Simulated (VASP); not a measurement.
Here is a VASP 6.6.1 calculation.

The input INCAR:

```
SYSTEM = CoSi2
PREC = Accurate
ENCUT = 520
EDIFF = 1E-7
ISMEAR = 0
SIGMA = 0.15
LREAL = .False.
LASPH = .True.
NELM = 60
ALGO = Normal
ISIF = 2
LWAVE = .False.
LCHARG = .False.
GGA = PS
NBANDS = 16
```

File KPOINTS:

```
regular mesh
0
Gamma
  16 16 16
  0 0 0
```

File POSCAR:

```
CoSi2
1.0
    0.0000000000      2.6562539604      2.6562539604
    2.6562539604      0.0000000000      2.6562539604
    2.6562539604      2.6562539604      0.0000000000
Co Si
1 2
Direct
    0.0000000000      0.0000000000      0.0000000000
    0.2255475545      0.2255475545      0.2255475545
    0.7744524455      0.7744524455      0.7744524455
```

Potentials or basis: VASP PAW PBE potentials, release 64 (Co, Si).

Launch:

```bash
$ cat potpaw_PBE.64/Co/POTCAR potpaw_PBE.64/Si/POTCAR > POTCAR
$ mpirun -np 1 vasp_std > vasp.out
```

**Question.** What does it give for the band gap on the k mesh?

**Answer.** Zero (an odd number of electrons rules out a gap without spin polarisation).

**Question.** Estimate the pressure.

**Answer.** 9.8 GPa.

**Question.** Predict the largest force.

**Answer.** 3.586 eV/Å.

Stress tensor (GPa, compression positive):
```
 9.82 13.89 13.89
13.89  9.82 13.89
13.89 13.89  9.82
```

Caveat: the cell differs from its parent crystal (atoms displaced along a vibrational mode); the cell stands under pressure; the PAW data sets were made with another functional, which shifts forces and pressure a little; the run has no spin polarisation. Spin polarisation is off, so any magnetic state and its effect on volume and gap are missing.

Time and hardware: the PBEsol single point behind this (3 atoms in its input) took 5.7 min (wall time) on one MPI rank of Intel Xeon 8259CL. The host was shared, so the time is rough.
